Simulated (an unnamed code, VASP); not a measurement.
# Co: VASP beside the unnamed code

```xyz
2
Lattice="2.5485 0.0000 0.0000 -1.2743 2.2071 0.0000 0.0000 0.0000 4.1366" Properties=species:S:1:pos:R:3 pbc="T T T"
Co    0.0000    1.4714    1.0342
Co    1.2743    0.7357    3.1025
```

Alike in both runs: task single point; functional revPBE; k mesh 13 × 13 × 7; occupations fermi-dirac, width 0.3 eV; collinear spin.

|  | VASP | unnamed code |
| --- | --- | --- |
| version | VASP 6.6.1 | unnamed code |
| potentials or method | VASP PAW PBE potentials, release 64 (Co), cutoff 520 eV | plane waves, PAW |
| valence electrons in the cell | 18 | 34 |

|  | VASP | unnamed code | unnamed code less VASP |
| --- | --- | --- | --- |
| net moment per atom (μB) | 1.53 | 1.55 | +0.013 |
| size of the moment on the site where the two differ most (μB) | 1.56 | 1.62 | +0.056 |

VASP's potentials were made for PBE, not for revPBE. Site moments also hang on the region over which each program counts them. VASP's potentials hold 18 valence electrons a cell and the unnamed code's 34, so a difference there can come from the potentials and not from the codes. The unnamed code's warnings: given moment on shells.
